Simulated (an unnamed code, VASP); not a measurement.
# C10N: VASP beside the unnamed code

The input INCAR:

```
SYSTEM = C10N
PREC     = Accurate       ! precision mode
ENCUT    = 520            ! plane-wave cutoff, eV
EDIFF    = 1E-6           ! SCF threshold, eV
ISMEAR   = 0              ! smearing method
SIGMA    = 0.05           ! smearing width, eV
LREAL    = Auto         
LASPH    = .True.         ! aspherical terms in the spheres
NELM     = 80             ! most SCF steps
ALGO     = Normal         ! electronic algorithm
ISIF     = 2              ! what is computed and relaxed
LWAVE    = .False.        ! write WAVECAR
LCHARG   = .False.        ! write CHGCAR
LDIPOL   = .True.       
IDIPOL   = 3            
DIPOL    = 0.5 0.5 0.300
GGA      = PE             ! functional
IVDW     = 12             ! dispersion correction
NBANDS   = 62             ! bands
```

KPOINTS

```
regular mesh
0
Gamma
  5 8 1
  0 0 0
```

Contents of POSCAR:

```
C10N
1.0
    5.0304222913      0.0000000000      0.0000000000
    0.0000000000      3.5570457144      0.0000000000
    0.0000000000      0.0000000000     23.3751415636
C N
20 2
Direct
    0.2500000000      0.0000000000      0.1711219583
    0.7500000000      0.0000000000      0.1711219583
    0.0000000000      0.2500000000      0.1711219583
    0.5000000000      0.2500000000      0.1711219583
    0.0000000000      0.5000000000      0.2249229405
    0.5000000000      0.5000000000      0.2249229405
    0.2500000000      0.7500000000      0.2249229405
    0.7500000000      0.7500000000      0.2249229405
    0.2500000000      0.0023818349      0.2785827709
    0.7500000000      0.0023818349      0.2785827709
    0.0000000000      0.2476181651      0.2785827709
    0.5000000000      0.2476181651      0.2785827709
    0.0000000000      0.5094747643      0.3338767234
    0.5000000000      0.5094747643      0.3338767234
    0.2500000000      0.7405252357      0.3338767234
    0.7500000000      0.7405252357      0.3338767234
    0.2500000000      0.0286707462      0.3796829011
    0.7500000000      0.0286707462      0.3796829011
    0.0000000000      0.2213292538      0.3796829011
    0.5000000000      0.2213292538      0.3796829011
    0.5000000000      0.2786707462      0.5037463209
    0.5000000000      0.2786707462      0.5508048595
```

Input for the unnamed code:

```yaml
crystal:
  lattice:
    - [5.0304222913, 0.0, 0.0]
    - [0.0, 3.5570457144, 0.0]
    - [0.0, 0.0, 23.3751415636]
  atoms:
    - { symbol: C, position: [0.25, 0.0, 0.1711219583] }
    - { symbol: C, position: [0.75, 0.0, 0.1711219583] }
    - { symbol: C, position: [0.0, 0.25, 0.1711219583] }
    - { symbol: C, position: [0.5, 0.25, 0.1711219583] }
    - { symbol: C, position: [0.0, 0.5, 0.2249229405] }
    - { symbol: C, position: [0.5, 0.5, 0.2249229405] }
    - { symbol: C, position: [0.25, 0.75, 0.2249229405] }
    - { symbol: C, position: [0.75, 0.75, 0.2249229405] }
    - { symbol: C, position: [0.25, 0.0023818349, 0.2785827709] }
    - { symbol: C, position: [0.75, 0.0023818349, 0.2785827709] }
    - { symbol: C, position: [0.0, 0.2476181651, 0.2785827709] }
    - { symbol: C, position: [0.5, 0.2476181651, 0.2785827709] }
    - { symbol: C, position: [0.0, 0.5094747643, 0.3338767234] }
    - { symbol: C, position: [0.5, 0.5094747643, 0.3338767234] }
    - { symbol: C, position: [0.25, 0.7405252357, 0.3338767234] }
    - { symbol: C, position: [0.75, 0.7405252357, 0.3338767234] }
    - { symbol: C, position: [0.25, 0.0286707462, 0.3796829011] }
    - { symbol: C, position: [0.75, 0.0286707462, 0.3796829011] }
    - { symbol: C, position: [0.0, 0.2213292538, 0.3796829011] }
    - { symbol: C, position: [0.5, 0.2213292538, 0.3796829011] }
    - { symbol: "N", position: [0.5, 0.2786707462, 0.5037463209] }
    - { symbol: "N", position: [0.5, 0.2786707462, 0.5508048595] }
basis:
  ecutwfc: 420
kpoints:
  mp_grid: { grid: [5, 8, 1] }
hamiltonian:
  xc: pbe
  pseudopotentials: { kind: paw, paw: { folder: soft_1 } }
  dispersion: d3bj
scf:
  occupations: { method: gaussian, width: 0.05 }
output:
  forces: true
  eigenvalues: true
efield:
  axis: 3
  dipole_correction: true
  ramp_width: 0.04
```

Alike in both runs: task single point; functional PBE; dispersion D3(BJ); k mesh 5 × 8 × 1; occupations gaussian, width 0.05 eV; no spin polarisation.

```csv
,VASP,unnamed code
version,VASP 6.6.1,unnamed code
potentials or method,"VASP PAW PBE potentials, release 64 (C, N)","scalar-relativistic, plane waves, PAW"
plane-wave cutoff (eV),520,420
valence electrons in the cell,90,90
```

The unnamed code gave:

- gap on the k mesh at the Fermi level (eV): none
- rms of the force components (eV/Å): 1.137

Estimate VASP's values.

gap on the k mesh at the Fermi level (eV): none; rms of the force components (eV/Å): 1.186.

Atom by atom the forces differ by 0.313 eV/Å (rms over components). A gap of «none» marks a metal or a gap that the smearing closes.

Noted on VASP's run: the standard files for N, O and F lose accuracy on very short bonds.

How long it took:

|  | VASP | unnamed code |
| --- | --- | --- |
| wall time | not given | 28 s |
| run on | 1 core | 2 threads |
| processor | Intel Xeon Platinum 8275CL (Skylake/Cascade Lake) | Arm Neoverse V1 |
| launch command | `mpirun -np 1 vasp_std > vasp.out` | `dft run input.yaml --threads 2 --pin off --max-ram 6144MiB --backend cpu --events-out ev --progress --plain --runs-dir out` |

Each time is that of a single run on a shared host, so it is rough. A run may also have computed things that aren't shown. The unnamed code was a development build. These times show the scale of the cost.
